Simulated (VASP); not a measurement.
# Na (Fd-3m) in VASP: further runs

Runs on Na. Level: PBE. Tasks: single point.

All numbers are computed with VASP 6.6.1; they aren't measurements. Logs are shortened: lines on timing, memory, paths and dates and some standing lists are left out, and cuts for length are marked.

### Step 1. The cell of the first run

Symmetry: Fd-3m, No. 227, cubic system. The conventional cell has a = 7.575 Å, b = 7.575 Å, c = 7.575 Å, α = 90.00°, β = 90.00°, γ = 90.00°. Within 4.3 Å of Na (site symmetry -43m) lie 4 Na at 3.28 Å.

This isn't the form of Na at room conditions, which is bcc.

### Step 2. Single point, PBE

File INCAR:

```
SYSTEM = Na
ALGO = Normal
EDIFF = 1E-6
ENCUT = 520
GGA = PE
ISIF = 2
ISMEAR = -1
LASPH = .TRUE.
LCHARG = .FALSE.
LREAL = .FALSE.
LWAVE = .FALSE.
NBANDS = 14
NELM = 100
PREC = Accurate
SIGMA = 0.03
```

File KPOINTS:

```
k-points
0
G
  10 10 10
  0 0 0
```

File POSCAR:

```
Na
1.0
    0.0000000000      3.7873748323      3.7873748323
    3.7873748323      0.0000000000      3.7873748323
    3.7873748323      3.7873748323      0.0000000000
Na
2
Direct
    0.0000000000      0.0000000000      0.0000000000
    0.2500000000      0.2500000000      0.2500000000
```

Potentials or basis: VASP PAW PBE potentials, release 64 (Na_pv).

The run is started by

```bash
$ cat potpaw_PBE.64/Na_pv/POTCAR > POTCAR
$ mpirun -np 1 vasp_std > vasp.out
```

OUTCAR:

```text
SYSTEM = Na
   EDIFF = 1E-6
   ENCUT = 520
   GGA = PE
   ISIF = 2
   ISMEAR = -1
   LASPH = .TRUE.
   LREAL = .FALSE.
   NELM = 100
   PREC = Accurate

 ion  position               nearest neighbor table
   1  0.000  0.000  0.000-
   2  0.250  0.250  0.250-

  LATTYP: Found a face centered cubic cell.
 ALAT       =     7.5747496646

  Lattice vectors:

 A1 = (   0.0000000000,   3.7873748323,   3.7873748323)
 A2 = (   3.7873748323,   0.0000000000,   3.7873748323)
 A3 = (   3.7873748323,   3.7873748323,   0.0000000000)

Analysis of symmetry for initial positions (statically):
=====================================================================
 Subroutine PRICEL returns:
 Original cell was already a primitive cell.

 Routine SETGRP: Setting up the symmetry group for a
 face centered cubic supercell.

 Subroutine GETGRP returns: Found 48 space group operations
 (whereof 24 operations were pure point group operations)
 out of a pool of 48 trial point group operations.

The static configuration has the point symmetry T_d .
 The point group associated with its full space group is O_h .

Analysis of symmetry for dynamics (positions and initial velocities):
=====================================================================
 Subroutine PRICEL returns:
 Original cell was already a primitive cell.

 Routine SETGRP: Setting up the symmetry group for a
 face centered cubic supercell.

 Subroutine GETGRP returns: Found 48 space group operations
 (whereof 24 operations were pure point group operations)
 out of a pool of 48 trial point group operations.

The dynamic configuration has the point symmetry T_d .
 The point group associated with its full space group is O_h .

 Subroutine INISYM returns: Found 48 space group operations
 (whereof 24 operations are pure point group operations),
 and found     1 'primitive' translations

----------------------------------------------------------------------------------------

                                     Primitive cell

  volume of cell :     108.6538

  direct lattice vectors                    reciprocal lattice vectors
     0.000000000  3.787374832  3.787374832    -0.132017564  0.132017564  0.132017564
     3.787374832  0.000000000  3.787374832     0.132017564 -0.132017564  0.132017564
     3.787374832  3.787374832  0.000000000     0.132017564  0.132017564 -0.132017564

  length of vectors
     5.356156854  5.356156854  5.356156854     0.228661129  0.228661129  0.228661129

  position of ions in fractional coordinates (direct lattice)
     0.000000000  0.000000000  0.000000000
     0.250000000  0.250000000  0.250000000

  ion indices of the primitive-cell ions
   primitive index   ion index
                 1           1
                 2           2

----------------------------------------------------------------------------------------

 KPOINTS: k-points

Automatic generation of k-mesh.
 Grid dimensions read from file:
 generate k-points for:   10   10   10

 Generating k-lattice:

  Cartesian coordinates                     Fractional coordinates (reciprocal lattice)
    -0.013201756  0.013201756  0.013201756     0.100000000  0.000000000  0.000000000
     0.013201756 -0.013201756  0.013201756     0.000000000  0.100000000  0.000000000
     0.013201756  0.013201756 -0.013201756     0.000000000  0.000000000  0.100000000

  Length of vectors
     0.022866113  0.022866113  0.022866113

  Shift w.r.t. Gamma in fractional coordinates (k-lattice)
     0.000000000  0.000000000  0.000000000

 Subroutine IBZKPT returns following result:
 ===========================================

 Found     47 irreducible k-points:

 Following reciprocal coordinates:
            Coordinates               Weight
  0.000000  0.000000  0.000000      1.000000
  0.100000  0.000000  0.000000      8.000000
  0.200000  0.000000  0.000000      8.000000
  0.300000  0.000000  0.000000      8.000000
  0.400000  0.000000  0.000000      8.000000
  0.500000  0.000000  0.000000      4.000000
[... 16 lines left out ...]
  0.300000  0.300000  0.000000      6.000000
  0.400000  0.300000  0.000000     24.000000
 [... further k-points ...]
   k-points           NKPTS =     47   k-points in BZ     NKDIM =     47   number of bands    NBANDS=     14
   number of dos      NEDOS =    301   number of ions     NIONS =      2
   total plane-waves  NPLWV =  64000
   dimension x,y,z NGX =    40 NGY =   40 NGZ =   40
   dimension x,y,z NGXF=    80 NGYF=   80 NGZF=   80
   ions per type =               2
   NGX,Y,Z   is equivalent  to a cutoff of  12.42, 12.42, 12.42 a.u.
   NGXF,Y,Z  is equivalent  to a cutoff of  24.83, 24.83, 24.83 a.u.
 SYSTEM =  Na
   PREC   = accura    normal or accurate (medium, high low for compatibility)
   ISTART =      0    job   : 0-new  1-cont  2-samecut
   ICHARG =      2    charge: 1-file 2-atom 10-const
   ISPIN  =      1    spin polarized calculation?
   LNONCOLLINEAR =      F non collinear calculations
   LSORBIT =      F    spin-orbit coupling
   LASPH  =      T    aspherical Exc in radial PAW
   ENCUT  =  520.0 eV  38.22 Ry    6.18 a.u.   9.96  9.96  9.96*2*pi/ulx,y,z
   NELM   =    100;   NELMIN=  2; NELMDL= -5     # of ELM steps
   EDIFF  = 0.1E-05   stopping-criterion for ELM
   LREAL  =      F    real-space projection
   EDIFFG = 0.1E-04   stopping-criterion for IOM
   NSW    =      0    number of steps for IOM
   IBRION =     -1    ionic relax: 0-MD 1-quasi-New 2-CG
   NFREE  =      0    steps in history (QN), initial steepest desc. (CG)
   ISIF   =      2    stress and relaxation
   ISYM   =      2    0-nonsym 1-usesym 2-fastsym
   POTIM  = 0.5000    time-step for ionic-motion
   TEBEG  =    0.0;   TEEND  =   0.0 temperature during run
   PSTRESS=    0.0 pullay stress
   NELECT =      14.0000    total number of electrons
   NUPDOWN=      -1.0000    fix difference up-down
   EMIN   =  10.00;   EMAX   =-10.00  energy-range for DOS
   EFERMI =   0.00;   METHOD = LEGACY
   ISMEAR =    -1;   SIGMA  =   0.03  broadening in eV -4-tet -1-fermi 0-gaus
   EFERMI_NEDOS =   21; number of points for ismear=-14 and -15
   IALGO  =     38    algorithm
   IMIX   =      4    mixing-type and parameters
     AMIX     =   0.40;   BMIX     =  1.00
     AMIX_MAG =   1.60;   BMIX_MAG =  1.00
  volume/ion in A,a.u.               =      54.33       366.62
  Fermi-wavevector in a.u.,A,eV,Ry     =   0.826867  1.562553  9.302436  0.683710
  Thomas-Fermi vector in A             =   1.938973
   LORBIT       =      0    0 simple, 1 ext, 2 COOP (PROOUT), +10 PAW based schemes
   GGA     = PE    functional components
   LHFCALC =     F    Hartree Fock is set to
   AEXX    =    0.0000 exact exchange contribution
   IVDW    =     0    specifies the selected vdW correction
   LEPSILON=     F    determine dielectric tensor
   LRPA    =     F    only Hartree local field effects (RPA)
 non-spin polarized calculation
  energy-cutoff  :      520.00
  volume of cell :      108.65
 maximum number of plane-waves:      2954
   NGX = 19   NGY = 19   NGZ = 19

 number of electron      13.9999986 magnetization

 Free energy of the ion-electron system (eV)
  ---------------------------------------------------
  ext. energy  EPLUGINS =         0.00000000
  ---------------------------------------------------
  free energy    TOTEN  =        -1.94995304 eV

  energy without entropy =       -1.94731896  energy(sigma->0) =       -1.94863600

 E-fermi :  -0.6010     XC(G=0):  -5.4985

 val. band max:       -0.6667166660   @ k =  -0.3000   0.4000   0.1000
 cond. band min:      -0.5949728307   @ k =  -0.3000   0.4000   0.2000
 fundamental gap:      0.0717438353
 Fermi energy:        -0.6009709201

 k-point     1 :       0.0000    0.0000    0.0000
  band No.  band energies     occupation
      1     -26.0194      2.00000
      2     -26.0194      2.00000
      3     -26.0194      2.00000
      4     -25.9854      2.00000
      5     -25.9854      2.00000
      6     -25.9854      2.00000
      7      -3.1530      2.00000
      8       3.9840      0.00000
      9       3.9840      0.00000
     10       3.9840      0.00000
     11       4.3078      0.00000
     12       4.3078      0.00000
     13       4.3078      0.00000
     14       5.9907      0.00000

 k-point     2 :       0.1000    0.0000    0.0000
  band No.  band energies     occupation
      1     -26.0198      2.00000
      2     -26.0198      2.00000
      3     -26.0193      2.00000
      4     -25.9856      2.00000
      5     -25.9850      2.00000
      6     -25.9850      2.00000
      7      -3.0735      2.00000
      8       3.0060      0.00000
      9       3.7130      0.00000
     10       3.7130      0.00000
     11       4.6062      0.00000
     12       4.6765      0.00000
     13       4.6765      0.00000
     14       5.9601      0.00000

 k-point     3 :       0.2000    0.0000    0.0000
  band No.  band energies     occupation
      1     -26.0207      2.00000
      2     -26.0207      2.00000
      3     -26.0190      2.00000
      4     -25.9861      2.00000
      5     -25.9841      2.00000
      6     -25.9841      2.00000
      7      -2.8360      2.00000
      8       1.8099      0.00000
      9       3.4484      0.00000
     10       3.4484      0.00000
     11       4.5116      0.00000
     12       4.9033      0.00000
     13       4.9034      0.00000
     14       5.7401      0.00000
[... 324 lines left out ...]
 k-point    23 :       0.3000    0.3000    0.0000
  band No.  band energies     occupation
      1     -26.0243      2.00000
      2     -26.0243      2.00000
      3     -26.0127      2.00000
      4     -25.9927      2.00000
      5     -25.9807      2.00000
      6     -25.9807      2.00000
      7      -2.2054      2.00000
      8       1.7405      0.00000
      9       2.1721      0.00000
     10       2.1721      0.00000
     11       2.8118      0.00000
     12       2.9619      0.00000
     13       7.2621      0.00000
     14       7.2854      0.00000

 k-point    24 :       0.4000    0.3000    0.0000
  band No.  band energies     occupation
      1     -26.0253      2.00000
      2     -26.0251      2.00000
      3     -26.0106      2.00000
      4     -25.9949      2.00000
      5     -25.9799      2.00000
      6     -25.9797      2.00000
      7      -1.8164      2.00000
      8       1.0664      0.00000
      9       1.4625      0.00000
     10       2.0533      0.00000
     11       2.7308      0.00000
     12       3.4256      0.00000
     13       6.9030      0.00000
     14       7.4032      0.00000

 [... further k-points ...]
[... 5 lines left out ...]
  --------------------------------------------------------------------------------------
  -------------------------------------------------------------------------------------
  Total        0.0018721      0.0018721      0.0018721     -0.0000000     -0.0000000     -0.0000000
  in kB        0.0276060      0.0276060      0.0276060     -0.0000000     -0.0000000     -0.0000000
  external PRESSURE =       0.0276060 kB  Pullay stress =       0.0000000 kB

 VOLUME and BASIS-vectors are now :
 -----------------------------------------------------------------------------
  energy-cutoff  :      520.00
  volume of cell :      108.65
      direct lattice vectors                 reciprocal lattice vectors
     0.000000000  3.787374832  3.787374832    -0.132017564  0.132017564  0.132017564
     3.787374832  0.000000000  3.787374832     0.132017564 -0.132017564  0.132017564
     3.787374832  3.787374832  0.000000000     0.132017564  0.132017564 -0.132017564

 POSITION                                       TOTAL-FORCE (eV/Angst)
 -----------------------------------------------------------------------------------
      0.00000      0.00000      0.00000         0.000000      0.000000      0.000000
      1.89369      1.89369      1.89369        -0.000000     -0.000000     -0.000000
 -----------------------------------------------------------------------------------
    total drift:                               -0.000000     -0.000000      0.000000

  FREE ENERGIE OF THE ION-ELECTRON SYSTEM (eV)
  ---------------------------------------------------
  free  energy   TOTEN  =        -1.9499530393 eV

  energy  without entropy=       -1.9473189622  energy(sigma->0) =       -1.94863600
```

Run time: 41 s. Hardware: 1 thread of AMD EPYC (Zen 4), shared host; peak memory 0.22 GiB.

What came out:

| Property | Result |
| --- | --- |
| Free energy | -1.9500 eV |
| Pressure | 0.0 GPa |
| Band gap on the k mesh | zero (bands 7 and 8 overlap by 0.65 eV) |

Levels at points of the mesh, in eV from the Fermi level:
| k point | band 5 | band 6 | band 7 | band 8 | band 9 | band 10 |
| --- | --- | --- | --- | --- | --- | --- |
| (0.00, 0.00, 0.00) | -25.38 | -25.38 | -2.55 | 4.58 | 4.58 | 4.58 |
| (0.50, 0.00, 0.00) | -25.38 | -25.38 | -0.82 | -0.30 | 3.85 | 3.85 |
| (0.50, 0.50, 0.00) | -25.38 | -25.38 | 0.04 | 0.04 | 2.39 | 2.39 |

### Step 3. Single point, PBE (57.59 Å³/atom)

This run uses another cell than the first one, of 57.59 Å³/atom.

File INCAR:

```
SYSTEM = Na
  ALGO = Normal
  EDIFF = 1E-7
  ENCUT = 520
  GGA = PE
  ISIF = 2
  ISMEAR = -1
  LASPH = .TRUE.
  LCHARG = .FALSE.
  LREAL = .FALSE.
  LWAVE = .FALSE.
  NBANDS = 14
  NELM = 80
  PREC = Accurate
  SIGMA = 0.03
```

KPOINTS is that of step 2.

File POSCAR:

```
Na
1.0
    0.0000000000      3.8616559423      3.8616559423
    3.8616559423      0.0000000000      3.8616559423
    3.8616559423      3.8616559423      0.0000000000
Na
2
Direct
    0.0000000000      0.0000000000      0.0000000000
    0.2500000000      0.2500000000      0.2500000000
```

Potentials or basis: VASP PAW PBE potentials, release 64 (Na_pv).

The run is started by

```bash
$ cat potpaw_PBE.64/Na_pv/POTCAR > POTCAR
$ mpirun -np 1 vasp_std > vasp.out
```

Wall time 34 s (1 thread of Intel Xeon 8481C, shared host); peak memory 0.27 GiB.

The run converged. Its results:

- Free energy: -1.9470 eV
- Pressure: -0.1 GPa
- Band gap on the k mesh: zero (bands 7 and 8 overlap by 0.57 eV)

Levels at points of the mesh, in eV from the Fermi level:
```
           k point  band 4  band 5  band 6  band 7  band 8  band 9  band 10  band 11
(0.00, 0.00, 0.00)  -25.38  -25.38  -25.38   -2.44    4.42    4.42     4.42     4.76
(0.50, 0.00, 0.00)  -25.38  -25.38  -25.38   -0.80   -0.25    3.71     3.71     4.51
(0.50, 0.50, 0.00)  -25.40  -25.38  -25.38    0.04    0.04    2.33     2.33     2.96
```

### Step 4. Single point, PBE (53.24 Å³/atom)

This run uses another cell than the first one, of 53.24 Å³/atom.

File INCAR:

```
PREC = Accurate ; ENCUT = 520
EDIFF = 1E-7 ; ISMEAR = -1
SIGMA = 0.03 ; LREAL = F
LASPH = T ; NELM = 100
ALGO = Normal ; ISIF = 2
LWAVE = F ; LCHARG = F
GGA = PE ; NBANDS = 14
```

File KPOINTS:

```
Automatic mesh
0
Gamma
  10 10 10
```

File POSCAR:

```
Na
1.0
    0.0000000000      3.7619554434      3.7619554434
    3.7619554434      0.0000000000      3.7619554434
    3.7619554434      3.7619554434      0.0000000000
Na
2
Direct
    0.0000000000      0.0000000000      0.0000000000
    0.2500000000      0.2500000000      0.2500000000
```

The run is started by

```bash
$ cat potpaw_PBE.64/Na_pv/POTCAR > POTCAR
$ mpirun -np 1 vasp_std > vasp.out
```

Wall time 41 s (1 thread of Intel Xeon 8481C, shared host); peak memory 0.25 GiB.

It converged, with:

```yaml
Free_energy: -1.9494 eV
Pressure: 0.1 GPa
Band_gap_on_the_k_mesh: zero (bands 7 and 8 overlap by 0.68 eV)
```

Levels at points of the mesh, in eV from the Fermi level:
```tsv
k point	band 5	band 6	band 7	band 8	band 9	band 10
(0.00, 0.00, 0.00)	-25.39	-25.39	-2.59	4.64	4.64	4.64
(0.50, 0.00, 0.00)	-25.38	-25.38	-0.83	-0.32	3.90	3.90
(0.50, 0.50, 0.00)	-25.38	-25.38	0.04	0.04	2.42	2.42
```

### Step 5. Single point, PBE (51.09 Å³/atom)

This run uses another cell than the first one, of 51.09 Å³/atom.

File INCAR:

```
ALGO = Normal
EDIFF = 1E-6
ENCUT = 520
GGA = PE
ISIF = 2
ISMEAR = -1
LASPH = T
LCHARG = T
LELF = T
LREAL = F
LVHAR = T
LWAVE = F
NBANDS = 14
NELM = 100
PREC = Accurate
SIGMA = 0.03
```

File KPOINTS:

```
k-points
0
Gamma
  10 10 10
```

File POSCAR:

```
Na
1.0
    0.0000000000      3.7107174696      3.7107174696
    3.7107174696      0.0000000000      3.7107174696
    3.7107174696      3.7107174696      0.0000000000
Na
2
Direct
    0.0000000000      0.0000000000      0.0000000000
    0.2500000000      0.2500000000      0.2500000000
```

The run is started by

```bash
$ cat potpaw_PBE.64/Na_pv/POTCAR > POTCAR
$ mpirun -np 1 vasp_std > vasp.out
```

It took 64 s on 1 thread of Oxide Virtual Turin-like, shared host; peak memory 0.2 GiB.

It converged, with:

| Item | Value |
| --- | --- |
| Free energy | -1.9458 eV |
| Pressure | 0.2 GPa |
| Band gap on the k mesh | zero (bands 7 and 8 overlap by 0.74 eV) |

Levels at points of the mesh, in eV from the Fermi level:
```csv
k point,band 5,band 6,band 7,band 8,band 9,band 10
"(0.00, 0.00, 0.00)",-25.39,-25.39,-2.68,4.76,4.76,4.76
"(0.50, 0.00, 0.00)",-25.39,-25.39,-0.84,-0.36,4.01,4.01
"(0.50, 0.50, 0.00)",-25.39,-25.39,0.04,0.04,2.47,2.47
```

### Step 6. The runs side by side

| cell | gap on the mesh (eV) | pressure (GPa) |
| --- | --- | --- |
| a = 5.356 Å, angles 60.0°, 2 atoms | none | 0.0 |
| a = 5.461 Å, angles 60.0°, 2 atoms | none | -0.1 |
| a = 5.320 Å, angles 60.0°, 2 atoms | none | 0.1 |
| a = 5.248 Å, angles 60.0°, 2 atoms | none | 0.2 |

Alike in all rows: task single point; level PBE; potentials or basis VASP PAW PBE potentials, release 64 (Na_pv); no spin polarisation; k mesh 10 × 10 × 10; cutoff (eV) 520; smearing fermi-dirac 0.03 eV.

Total energies depend on the potentials used, so only differences within one code and one set of settings carry meaning.

The gap in the log of VASP goes by the Fermi energy; the results here count the filled bands.